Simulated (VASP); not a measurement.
# Fe (Im-3m) in VASP: a series of runs, part 2 of 2

VASP 6.6.1. The steps go on from the part before.

### Step 4. Single point, PBE (volume scaled by 1.040)

Contents of INCAR:

```
  PREC = Accurate
  ENCUT = 520
  EDIFF = 1E-6
  ISMEAR = 0
  SIGMA = 0.05
  LREAL = False
  LASPH = True
  NELM = 80
  ALGO = Fast
  ISIF = 2
  LWAVE = False
  LCHARG = True
  GGA = PE
  LELF = True
  LVHAR = True
  NBANDS = 10
```

Contents of KPOINTS:

```
regular mesh
0
Gamma
  22 22 22
```

Contents of POSCAR:

```
Fe
1.0
   -1.3971028807      1.3971028807      1.3971028807
    1.3971028807     -1.3971028807      1.3971028807
    1.3971028807      1.3971028807     -1.3971028807
Fe
1
Direct
    0.0000000000      0.0000000000      0.0000000000
```

Potentials or basis: VASP PAW PBE potentials, release 64 (Fe).

On the command line:

```sh
> cat potpaw_PBE.64/Fe/POTCAR > POTCAR
> mpirun -np 1 vasp_std > vasp.out
```

OUTCAR:

```text
PREC = Accurate
   ENCUT = 520
   EDIFF = 1E-6
   ISMEAR = 0
   LREAL = False
   LASPH = True
   NELM = 80
   ISIF = 2
   GGA = PE

 ion  position               nearest neighbor table
   1  0.000  0.000  0.000-

  LATTYP: Found a body centered cubic cell.
 ALAT       =     2.7942057614

  Lattice vectors:

 A1 = (  -1.3971028807,   1.3971028807,   1.3971028807)
 A2 = (   1.3971028807,  -1.3971028807,   1.3971028807)
 A3 = (   1.3971028807,   1.3971028807,  -1.3971028807)

Analysis of symmetry for initial positions (statically):
=====================================================================
 Subroutine PRICEL returns:
 Original cell was already a primitive cell.

 Routine SETGRP: Setting up the symmetry group for a
 body centered cubic supercell.

 Subroutine GETGRP returns: Found 48 space group operations
 (whereof 48 operations were pure point group operations)
 out of a pool of 48 trial point group operations.

The static configuration has the point symmetry O_h .

Analysis of symmetry for dynamics (positions and initial velocities):
=====================================================================
 Subroutine PRICEL returns:
 Original cell was already a primitive cell.

 Routine SETGRP: Setting up the symmetry group for a
 body centered cubic supercell.

 Subroutine GETGRP returns: Found 48 space group operations
 (whereof 48 operations were pure point group operations)
 out of a pool of 48 trial point group operations.

The dynamic configuration has the point symmetry O_h .

 Subroutine INISYM returns: Found 48 space group operations
 (whereof 48 operations are pure point group operations),
 and found     1 'primitive' translations

----------------------------------------------------------------------------------------

                                     Primitive cell

  volume of cell :      10.9080

[... 105 lines left out ...]
     AMIX     =   0.40;   BMIX     =  1.00
     AMIX_MAG =   1.60;   BMIX_MAG =  1.00
  volume/ion in A,a.u.               =      10.91        73.61
  Fermi-wavevector in a.u.,A,eV,Ry     =   1.476352  2.789900 29.655446  2.179614
  Thomas-Fermi vector in A             =   2.590889
   LORBIT       =      0    0 simple, 1 ext, 2 COOP (PROOUT), +10 PAW based schemes
   GGA     = PE    functional components
   LHFCALC =     F    Hartree Fock is set to
   AEXX    =    0.0000 exact exchange contribution
   IVDW    =     0    specifies the selected vdW correction
   LEPSILON=     F    determine dielectric tensor
   LRPA    =     F    only Hartree local field effects (RPA)
 non-spin polarized calculation
 RMM-DIIS sequential band-by-band and
 Gauss-broadening in eV      SIGMA  =   0.05
  energy-cutoff  :      520.00
  volume of cell :       10.91
 maximum number of plane-waves:       321
 NGX is ok and might be reduce to    18
   NGX =  9   NGY =  9   NGZ =  9

 number of electron       8.0000005 magnetization

 Free energy of the ion-electron system (eV)
  ---------------------------------------------------
  ext. energy  EPLUGINS =         0.00000000
  ---------------------------------------------------
  free energy    TOTEN  =        -7.75182341 eV

  energy without entropy =       -7.74751690  energy(sigma->0) =       -7.74967016

 E-fermi :   6.3056     XC(G=0): -13.3934

 val. band max:        6.3043693744   @ k =   0.3636   0.0909   0.0909
 cond. band min:       6.3058428082   @ k =   0.1818   0.0455   0.0455
 fundamental gap:      0.0014734339
 Fermi energy:         6.3055731138

 k-point     1 :       0.0000    0.0000    0.0000
  band No.  band energies     occupation
      1      -2.3566      2.00000
      2       4.6063      2.00000
      3       4.6063      2.00000
      4       4.6063      2.00000
      5       6.2555      1.84357
      6       6.2555      1.84355
      7      31.5703      0.00000
      8      31.5703      0.00000
      9      31.5703      0.00000
     10      37.0798      0.00000
[... 287 lines left out ...]
 k-point    24 :       0.1364    0.0909    0.0000
  band No.  band energies     occupation
      1      -0.7726      2.00000
      2       4.2308      2.00000
      3       4.3466      2.00000
      4       5.5573      2.00000
      5       5.9254      2.00000
      6       6.3505      0.20400
      7      25.8788      0.00000
      8      27.5970      0.00000
      9      31.8548      0.00000
     10      32.2654      0.00000

 [... further k-points ...]
[... 5 lines left out ...]
  --------------------------------------------------------------------------------------
  -------------------------------------------------------------------------------------
  Total       -0.6797787     -0.6797787     -0.6797787      0.0000000     -0.0000000      0.0000000
  in kB      -99.8465310    -99.8465310    -99.8465310      0.0000000     -0.0000000      0.0000000
  external PRESSURE =     -99.8465310 kB  Pullay stress =       0.0000000 kB

 VOLUME and BASIS-vectors are now :
 -----------------------------------------------------------------------------
  energy-cutoff  :      520.00
  volume of cell :       10.91
      direct lattice vectors                 reciprocal lattice vectors
    -1.397102881  1.397102881  1.397102881     0.000000000  0.357883451  0.357883451
     1.397102881 -1.397102881  1.397102881     0.357883451  0.000000000  0.357883451
     1.397102881  1.397102881 -1.397102881     0.357883451  0.357883451  0.000000000

 POSITION                                       TOTAL-FORCE (eV/Angst)
 -----------------------------------------------------------------------------------
      0.00000      0.00000      0.00000         0.000000      0.000000      0.000000
 -----------------------------------------------------------------------------------
    total drift:                                0.000000     -0.000000      0.000000

  FREE ENERGIE OF THE ION-ELECTRON SYSTEM (eV)
  ---------------------------------------------------
  free  energy   TOTEN  =        -7.7518234134 eV

  energy  without entropy=       -7.7475168970  energy(sigma->0) =       -7.74967016
```

Run time: 27 s. Hardware: 1 thread of AMD EPYC 7R13 (Zen 3), shared host; peak memory 0.12 GiB.

Results:

```
Free energy            : -7.7518 eV
Pressure               : -10.0 GPa
Band gap on the k mesh : zero (band 4 reaches 7.27 eV, above the bottom of band 5 at 5.29 eV)
```

Caveat: the run has no spin polarisation. Spin polarisation is off, so any magnetic state and its effect on volume and gap are missing.

### Step 5. Summary

| cell | gap on the mesh (eV) | pressure (GPa) |
| --- | --- | --- |
| a = 2.404 Å, angles 109.5°, 1 atom | none | -5.5 |
| a = 2.413 Å, angles 109.5°, 1 atom | none | -8.2 |
| a = 2.420 Å, angles 109.5°, 1 atom | none | -10.0 |

Alike in all rows: task single point; level PBE; potentials or basis VASP PAW PBE potentials, release 64 (Fe); no spin polarisation; k mesh 22 × 22 × 22; cutoff (eV) 520; smearing gaussian 0.05 eV.

Caveats: the run has no spin polarisation.

Total energies depend on the potentials used, so only differences within one code and one set of settings carry meaning.
